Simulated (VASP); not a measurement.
# SnO2 (R3m) in VASP: notebook

Runs on SnO2. Level: PBE. Tasks: single point.

All numbers are computed with VASP 6.6.1; they aren't measurements. Logs are shortened: lines on timing, memory, paths and dates and some standing lists are left out, and cuts for length are marked.

## 1. The cell of the first run

Symmetry: R3m, No. 160, trigonal system. The conventional cell has a = 3.637 Å, b = 3.637 Å, c = 8.908 Å, α = 90.00°, β = 90.00°, γ = 120.00°. Sn (site symmetry 3m) has 8 O at 2.03 to 2.43 Å within 2.7 Å. Within 2.9 Å of O (site symmetry 3m) lie 4 Sn at 2.17 to 2.43 Å and 6 O at 2.57 Å. Within 2.7 Å of O (site symmetry 3m) lie 4 Sn at 2.03 to 2.30 Å and 6 O at 2.57 Å.

## 2. Single point, PBE

Contents of INCAR:

```
SYSTEM = SnO2
PREC = Accurate
ENCUT = 520
EDIFF = 1E-6
ISMEAR = 0
SIGMA = 0.15
LREAL = .FALSE.
LASPH = .TRUE.
NELM = 100
ALGO = Normal
ISIF = 2
LWAVE = .FALSE.
LCHARG = .TRUE.
GGA = PE
LELF = .TRUE.
LVHAR = .TRUE.
NBANDS = 20
```

Contents of KPOINTS:

```
Automatic mesh
0
G
  16 16 16
  0 0 0
```

Contents of POSCAR:

```
SnO2
1.0
    0.0000000000      2.5716524213      2.5716524213
    2.5716524213      0.0000000000      2.5716524213
    2.5716524213      2.5716524213      0.0000000000
Sn O
1 2
Direct
    0.0000000000      0.0000000000      0.0000000000
    0.2724505561      0.2724505561      0.2724505561
    0.7724505561      0.7724505561      0.7724505561
```

Potentials or basis: VASP PAW PBE potentials, release 64 (Sn_d, O).

Run with:

```console
cat potpaw_PBE.64/Sn_d/POTCAR potpaw_PBE.64/O/POTCAR > POTCAR
mpirun -np 1 vasp_std > vasp.out
```

OUTCAR:

```text
SYSTEM = SnO2
   PREC = Accurate
   ENCUT = 520
   EDIFF = 1E-6
   ISMEAR = 0
   LREAL = .FALSE.
   LASPH = .TRUE.
   NELM = 100
   ISIF = 2
   GGA = PE

 ion  position               nearest neighbor table
   1  0.000  0.000  0.000-   3 2.03   2 2.17   2 2.17   2 2.17   3 2.30   3 2.30   3 2.30   2 2.43

   2  0.272  0.272  0.272-   1 2.17   1 2.17   1 2.17   1 2.43
   3  0.772  0.772  0.772-   1 2.03   1 2.30   1 2.30   1 2.30

  LATTYP: Found a face centered cubic cell.
 ALAT       =     5.1433048426

  Lattice vectors:

 A1 = (   0.0000000000,   2.5716524213,   2.5716524213)
 A2 = (   2.5716524213,   0.0000000000,   2.5716524213)
 A3 = (   2.5716524213,   2.5716524213,   0.0000000000)

Analysis of symmetry for initial positions (statically):
=====================================================================
 Subroutine PRICEL returns:
 Original cell was already a primitive cell.

 Routine SETGRP: Setting up the symmetry group for a
 face centered cubic supercell.

 Subroutine GETGRP returns: Found  6 space group operations
 (whereof  6 operations were pure point group operations)
 out of a pool of 48 trial point group operations.

The static configuration has the point symmetry C_3v.

Analysis of symmetry for dynamics (positions and initial velocities):
=====================================================================
 Subroutine PRICEL returns:
 Original cell was already a primitive cell.

 Routine SETGRP: Setting up the symmetry group for a
 face centered cubic supercell.

 Subroutine GETGRP returns: Found  6 space group operations
 (whereof  6 operations were pure point group operations)
 out of a pool of 48 trial point group operations.

The dynamic configuration has the point symmetry C_3v.

 Subroutine INISYM returns: Found  6 space group operations
 (whereof  6 operations are pure point group operations),
 and found     1 'primitive' translations

----------------------------------------------------------------------------------------

                                     Primitive cell

  volume of cell :      34.0147

  direct lattice vectors                    reciprocal lattice vectors
     0.000000000  2.571652421  2.571652421    -0.194427519  0.194427519  0.194427519
     2.571652421  0.000000000  2.571652421     0.194427519 -0.194427519  0.194427519
     2.571652421  2.571652421  0.000000000     0.194427519  0.194427519 -0.194427519

  length of vectors
[... 82 lines left out ...]
   ENCUT  =  520.0 eV  38.22 Ry    6.18 a.u.   6.76  6.76  6.76*2*pi/ulx,y,z
   NELM   =    100;   NELMIN=  2; NELMDL= -5     # of ELM steps
   EDIFF  = 0.1E-05   stopping-criterion for ELM
   LREAL  =      F    real-space projection
   EDIFFG = 0.1E-04   stopping-criterion for IOM
   NSW    =      0    number of steps for IOM
   IBRION =     -1    ionic relax: 0-MD 1-quasi-New 2-CG
   NFREE  =      0    steps in history (QN), initial steepest desc. (CG)
   ISIF   =      2    stress and relaxation
   ISYM   =      2    0-nonsym 1-usesym 2-fastsym
   POTIM  = 0.5000    time-step for ionic-motion
   TEBEG  =    0.0;   TEEND  =   0.0 temperature during run
   PSTRESS=    0.0 pullay stress
   NELECT =      26.0000    total number of electrons
   NUPDOWN=      -1.0000    fix difference up-down
   EMIN   =  10.00;   EMAX   =-10.00  energy-range for DOS
   EFERMI =   0.00;   METHOD = LEGACY
   ISMEAR =     0;   SIGMA  =   0.15  broadening in eV -4-tet -1-fermi 0-gaus
   EFERMI_NEDOS =   21; number of points for ismear=-14 and -15
   IALGO  =     38    algorithm
   IMIX   =      4    mixing-type and parameters
     AMIX     =   0.40;   BMIX     =  1.00
     AMIX_MAG =   1.60;   BMIX_MAG =  1.00
  volume/ion in A,a.u.               =      11.34        76.51
  Fermi-wavevector in a.u.,A,eV,Ry     =   1.496846  2.828628 30.484490  2.240547
  Thomas-Fermi vector in A             =   2.608810
   LORBIT       =      0    0 simple, 1 ext, 2 COOP (PROOUT), +10 PAW based schemes
   GGA     = PE    functional components
   LHFCALC =     F    Hartree Fock is set to
   AEXX    =    0.0000 exact exchange contribution
   IVDW    =     0    specifies the selected vdW correction
   LEPSILON=     F    determine dielectric tensor
   LRPA    =     F    only Hartree local field effects (RPA)
 non-spin polarized calculation
 Gauss-broadening in eV      SIGMA  =   0.15
  energy-cutoff  :      520.00
  volume of cell :       34.01
 maximum number of plane-waves:       941
   NGX = 13   NGY = 13   NGZ = 13

 number of electron      26.0000000 magnetization

 Free energy of the ion-electron system (eV)
  ---------------------------------------------------
  ext. energy  EPLUGINS =         0.00000000
  ---------------------------------------------------
  free energy    TOTEN  =       -17.73868931 eV

  energy without entropy =      -17.73829768  energy(sigma->0) =      -17.73849350

 E-fermi :   7.6519     XC(G=0): -11.6699

 val. band max:        7.4590737615   @ k =   0.5000   0.5000   0.0000
 cond. band min:       7.7720076794   @ k =   0.0625   0.0625   0.0625
 fundamental gap:      0.3129339179
 Fermi energy:         7.6519114449

 k-point     1 :       0.0000    0.0000    0.0000
  band No.  band energies     occupation
      1     -13.3192      2.00000
      2     -13.1863      2.00000
      3     -13.1863      2.00000
      4     -13.0564      2.00000
      5     -13.0564      2.00000
      6     -11.9864      2.00000
[... 541 lines left out ...]
     19      22.5945      0.00000
     20      22.8758      0.00000

 [... further k-points ...]

------------------------ aborting loop because EDIFF is reached ----------------------------------------

  FORCE on cell =-STRESS in cart. coord.  units (eV):
  Direction    XX          YY          ZZ          XY          YZ          ZX
  --------------------------------------------------------------------------------------
  -------------------------------------------------------------------------------------
  Total        0.8567415      0.8567415      0.8567415      0.5951172      0.5951172      0.5951172
  in kB       40.3546499     40.3546499     40.3546499     28.0314971     28.0314971     28.0314971
  external PRESSURE =      40.3546499 kB  Pullay stress =       0.0000000 kB

 VOLUME and BASIS-vectors are now :
 -----------------------------------------------------------------------------
  energy-cutoff  :      520.00
  volume of cell :       34.01
      direct lattice vectors                 reciprocal lattice vectors
     0.000000000  2.571652421  2.571652421    -0.194427519  0.194427519  0.194427519
     2.571652421  0.000000000  2.571652421     0.194427519 -0.194427519  0.194427519
     2.571652421  2.571652421  0.000000000     0.194427519  0.194427519 -0.194427519

 POSITION                                       TOTAL-FORCE (eV/Angst)
 -----------------------------------------------------------------------------------
      0.00000      0.00000      0.00000         1.125666      1.125666      1.125666
      1.40130      1.40130      1.40130        -0.242106     -0.242106     -0.242106
      3.97295      3.97295      3.97295        -0.883560     -0.883560     -0.883560
 -----------------------------------------------------------------------------------
    total drift:                                0.000839      0.000839      0.000839

  FREE ENERGIE OF THE ION-ELECTRON SYSTEM (eV)
  ---------------------------------------------------
  free  energy   TOTEN  =       -17.7386893099 eV

  energy  without entropy=      -17.7382976812  energy(sigma->0) =      -17.73849350
```

stdout:

```text
POSCAR found type information on POSCAR SnO
 POSCAR found :  2 types and       3 ions
 scaLAPACK will be used
 LDA part: xc-table for (Slater+PW92), standard interpolation
 POSCAR, INCAR and KPOINTS ok, starting setup
 FFT: planning ... GRIDC
 FFT: planning ... GRID_SOFT
 FFT: planning ... GRID
 WAVECAR not read
 entering main loop
```

Run time: 4.4 min. Hardware: 1 thread of Intel Xeon Platinum 8488C (Sapphire Rapids), shared host; peak memory 0.36 GiB.

What came out:

```
Free energy            : -17.7387 eV
Pressure               : 4.0 GPa
Largest force          : 1.950 eV/Å
Band gap on the k mesh : zero (bands 13 and 14 overlap by 0.22 eV)
```

Forces in eV/Å, atoms in the order of the input:
```
Sn   1.126  1.126  1.126
O   -0.242 -0.242 -0.242
O   -0.884 -0.884 -0.884
```

Caveat: the cell differs from its parent crystal (all O atoms moved -0.200 Å, as atom 2 towards its neighbour atom 1 (Sn) at 2.227 Å); the cell stands under pressure; semilocal functionals underestimate gaps, and a narrow one can read as zero; spin-orbit coupling is left out, which moves the levels of the heavy elements; forces of over 1 eV/Å act on the atoms, so gaps and moduli don't describe the material at rest.

## 3. Single point, PBE

Contents of INCAR:

```
SYSTEM = SnO2
PREC = Accurate ; ENCUT = 520
EDIFF = 1E-6 ; ISMEAR = 0
SIGMA = 0.15 ; LREAL = .FALSE.
LASPH = .TRUE. ; NELM = 80
ALGO = Normal ; ISIF = 2
LWAVE = .FALSE. ; LCHARG = .FALSE.
GGA = PE ; NBANDS = 20
```

Contents of KPOINTS:

```
regular mesh
0
G
  16 16 16
  0 0 0
```

Contents of POSCAR:

```
SnO2
1.0
    0.0000000000      2.5716524213      2.5716524213
    2.5716524213      0.0000000000      2.5716524213
    2.5716524213      2.5716524213      0.0000000000
Sn O
1 2
Direct
    0.0000000000      0.0000000000      0.0000000000
    0.2331620829      0.2331620829      0.2331620829
    0.7331620829      0.7331620829      0.7331620829
```

Potentials or basis: VASP PAW PBE potentials, release 64 (Sn_d, O).

Run with:

```console
cat potpaw_PBE.64/Sn_d/POTCAR potpaw_PBE.64/O/POTCAR > POTCAR
mpirun -np 1 vasp_std > vasp.out
```

Run time: 4.3 min. Hardware: 1 thread of Intel Xeon Platinum 8488C (Sapphire Rapids), shared host; peak memory 0.36 GiB.

Results (log left out):

```yaml
Free_energy: -17.8207 eV
Pressure: 2.5 GPa
Largest_force: 1.351 eV/Å
Band_gap_on_the_k_mesh: zero (bands 13 and 14 overlap by 0.18 eV)
```

Forces in eV/Å, atoms in the order of the input:
```
Sn  -0.780 -0.780 -0.780
O    0.565  0.565  0.565
O    0.215  0.215  0.215
```

Stress tensor (GPa, compression positive):
```
2.53 1.53 1.53
1.53 2.53 1.53
1.53 1.53 2.53
```

Levels at points of the mesh, in eV from the Fermi level:
| k point | band 11 | band 12 | band 13 | band 14 | band 15 | band 16 |
| --- | --- | --- | --- | --- | --- | --- |
| (0.00, 0.00, 0.00) | -1.52 | -1.52 | -1.50 | -0.39 | 6.74 | 6.74 |
| (0.50, 0.00, 0.00) | -3.52 | -2.25 | -2.21 | 4.21 | 7.59 | 9.82 |
| (0.50, 0.50, 0.50) | -3.49 | -2.28 | -2.28 | 4.21 | 7.64 | 9.83 |
| (0.50, 0.50, 0.00) | -0.57 | -0.47 | -0.22 | 2.78 | 6.69 | 9.47 |

Caveat: the cell differs from its parent crystal (all O atoms moved +0.150 Å, as atom 2 towards its neighbour atom 1 (Sn) at 2.227 Å); semilocal functionals underestimate gaps, and a narrow one can read as zero; spin-orbit coupling is left out, which moves the levels of the heavy elements; forces of over 1 eV/Å act on the atoms, so gaps and moduli don't describe the material at rest.

(Part 1 of 3 ends here.)

The gap in the log of VASP goes by the Fermi energy; the results here count the filled bands.